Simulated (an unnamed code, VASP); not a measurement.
**One calculation of ZnS, two programs**

The input INCAR:

```
PREC = Accurate ; ENCUT = 520
EDIFF = 1E-6 ; ISMEAR = 0
SIGMA = 0.05 ; LREAL = False
LASPH = True ; NELM = 60
ALGO = Normal ; ISIF = 2
LWAVE = False ; LCHARG = True
GGA = PS ; LELF = True
LVHAR = True ; NBANDS = 66
```

Contents of KPOINTS:

```
Automatic mesh
0
Gamma
  9 9 2
```

Contents of POSCAR:

```
ZnS
1.0
    3.8550092925      0.0000000000      0.0000000000
   -1.9275046462      3.3385359792      0.0000000000
    0.0000000000      0.0000000000     17.9084456684
Zn S
6 6
Direct
    0.0000000000      0.0000000000      0.0000277175
    0.0000000000      0.0000000000      0.5000277175
    0.3333333333      0.6666666667      0.1817880780
    0.6666666667      0.3333333333      0.6817880780
    0.6666666667      0.3333333333      0.3332753580
    0.3333333333      0.6666666667      0.8332753580
    0.0000000000      0.0000000000      0.1251125986
    0.0000000000      0.0000000000      0.6251125986
    0.3333333333      0.6666666667      0.2916367831
    0.6666666667      0.3333333333      0.7916367831
    0.6666666667      0.3333333333      0.4581259436
    0.3333333333      0.6666666667      0.9581259436
```

Input for the unnamed code:

```yaml
crystal:
  lattice:
    - [3.8550092925, 0.0, 0.0]
    - [-1.9275046462, 3.3385359792, 0.0]
    - [0.0, 0.0, 17.9084456684]
  atoms:
    - { symbol: Zn, position: [0.0, 0.0, 2.77175e-05] }
    - { symbol: Zn, position: [0.0, 0.0, 0.5000277175] }
    - { symbol: Zn, position: [0.3333333333, 0.6666666667, 0.181788078] }
    - { symbol: Zn, position: [0.6666666667, 0.3333333333, 0.681788078] }
    - { symbol: Zn, position: [0.6666666667, 0.3333333333, 0.333275358] }
    - { symbol: Zn, position: [0.3333333333, 0.6666666667, 0.833275358] }
    - { symbol: S, position: [0.0, 0.0, 0.1251125986] }
    - { symbol: S, position: [0.0, 0.0, 0.6251125986] }
    - { symbol: S, position: [0.3333333333, 0.6666666667, 0.2916367831] }
    - { symbol: S, position: [0.6666666667, 0.3333333333, 0.7916367831] }
    - { symbol: S, position: [0.6666666667, 0.3333333333, 0.4581259436] }
    - { symbol: S, position: [0.3333333333, 0.6666666667, 0.9581259436] }
basis:
  ecutwfc: 520.0
kpoints:
  mp_grid: { grid: [9, 9, 2] }
hamiltonian:
  xc: pbesol
scf:
  occupations: { method: gaussian, width: 0.05 }
output:
  forces: true
  stress: true
  eigenvalues: true
  write_density: true
  write_potential: true
  elf: true
  volumetric_format: npy
```

Alike in both runs: task single point; functional PBEsol; k mesh 9 × 9 × 2; occupations gaussian, width 0.05 eV; no spin polarisation.

|  | VASP | unnamed code |
| --- | --- | --- |
| version | VASP 6.6.1 | unnamed code |
| potentials or method | VASP PAW PBE potentials, release 64 (Zn, S) | scalar-relativistic, plane waves, PAW |
| plane-wave cutoff (eV) | 520 | 520 |
| valence electrons in the cell | 108 | 108 |

|  | VASP | unnamed code | unnamed code less VASP |
| --- | --- | --- | --- |
| gap on the k mesh at the Fermi level (eV) | 1.85 | 1.85 | +0.002 |
| least direct gap on the mesh (eV) | 1.85 | 1.85 | +0.002 |
| pressure (GPa) | 3.1 | 2.9 | -0.23 |
| traceless stress, the component that is largest in VASP (GPa) | 12.44 | 12.37 | -0.066 |
| rms of the force components (eV/Å) | 1.671 | 1.658 | -0.0136 |

VASP's potentials were made for PBE, not for PBEsol. Atom by atom the forces differ by 0.014 eV/Å (rms over components).

Run times:

- unnamed code: 20 s of wall time on 4 threads of an Arm Neoverse V1, started by `dft run input.yaml --threads 4 --pin off --max-ram 8192MiB --backend cpu --events-out ev --progress --plain --runs-dir out`.

Each run was timed once on a host shared with other jobs, which can slow it. A run may also have computed things that aren't shown. The unnamed code was a development build.
